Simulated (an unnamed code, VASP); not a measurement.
K3I2Br: VASP beside the unnamed code

```
K I Br
1.0
     4.94660    0.00000    0.00000
    -2.47330    4.28388    0.00000
     0.00000    0.00000   11.10530
K I Br
3 2 1
Direct
  0.00000 0.00000 0.50000
  0.33333 0.66667 0.15010
  0.66667 0.33333 0.84990
  0.33333 0.66667 0.67502
  0.66667 0.33333 0.32498
  0.00000 0.00000 0.00000
```

Alike in both runs: task relaxation of the atoms; functional LDA; k mesh 6 × 6 × 2; occupations gaussian, width 0.05 eV; no spin polarisation.

```csv
,VASP,unnamed code
version,VASP 6.6.1,unnamed code
potentials or method,"VASP PAW LDA potentials, release 64 (K_sv, I, Br)","scalar-relativistic, plane waves, PAW"
plane-wave cutoff (eV),520,420
valence electrons in the cell,48,68
```

The unnamed code gave:

| Item | Value |
| --- | --- |
| gap on the k mesh at the Fermi level, each at its own relaxed structure (eV) | 3.66 |

Question: Estimate VASP's values.

Answer: gap on the k mesh at the Fermi level, each at its own relaxed structure (eV): 3.67.

LDA's correlation is that of Perdew and Zunger in VASP and of Perdew and Wang (1992) in the unnamed code. VASP's potentials hold 48 valence electrons a cell and the unnamed code's 68, so a difference there can come from the potentials and not from the codes. The unnamed code's warnings: stress scf threshold loose.

Neither program's run includes spin-orbit coupling. Noted on VASP's run: the relaxation stopped at its first step, so nothing moved.

Cost of the runs:

- unnamed code: 19 s of wall time on 1 thread of an Intel Xeon at 2.7 GHz, started by `dft run input.yaml --threads 1 --pin off --max-ram 2048MiB --backend cpu --events-out ev --progress --plain --runs-dir out`.

Each run was timed once on a shared host, so it is rough. The unnamed code's time covers its whole relaxation, of 2 steps. The unnamed code was a development build.
